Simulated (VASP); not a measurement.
HfO2:

```
Hf O
1.0
     0.00000    2.52918    2.52918
     2.52918    0.00000    2.52918
     2.52918    2.52918    0.00000
Hf O
1 2
Direct
  0.00000 0.00000 0.00000
  0.25000 0.25000 0.25000
  0.75000 0.75000 0.75000
```

Base run:

| Quantity | Value |
| --- | --- |
| Program | VASP 6.6.1 |
| Functional | PBE |
| Potentials or basis | VASP PAW PBE potentials, release 64 (Hf_pv, O) |
| Cutoff | 600 eV |
| k mesh | 10 × 10 × 10 |
| Occupations | gaussian, width 0.01 eV |
| Spin | no spin polarisation |

Its results: band gap on the k mesh 3.82 eV; pressure 1.9 GPa.

Task: The run is repeated on the same cell with these changes: functional from PBE to r2SCAN; cutoff from 600 eV to 660 eV; k mesh from 10 × 10 × 10 to 4 × 4 × 4. What comes out?

Result: Band gap on the k mesh 4.32 eV; pressure -4.3 GPa.

Several settings changed at once.

Caveats: some runs use coarse meshes; spin-orbit coupling is left out, which moves the levels of the heavy elements; the PAW data sets were made with another functional, which shifts forces and pressure a little (at least some runs).

A k mesh can miss the band edges.

Wall-clock times with 3 atoms in the input: PBE single point, 32 s; r2SCAN single point, 50 s. They ran on one MPI rank of AMD EPYC 7R43 (Zen 3). Launch command: `mpirun -np 1 vasp_std > vasp.out`. The times give a sense of scale, and aren't a controlled comparison. The hosts were shared, so the times are rough.
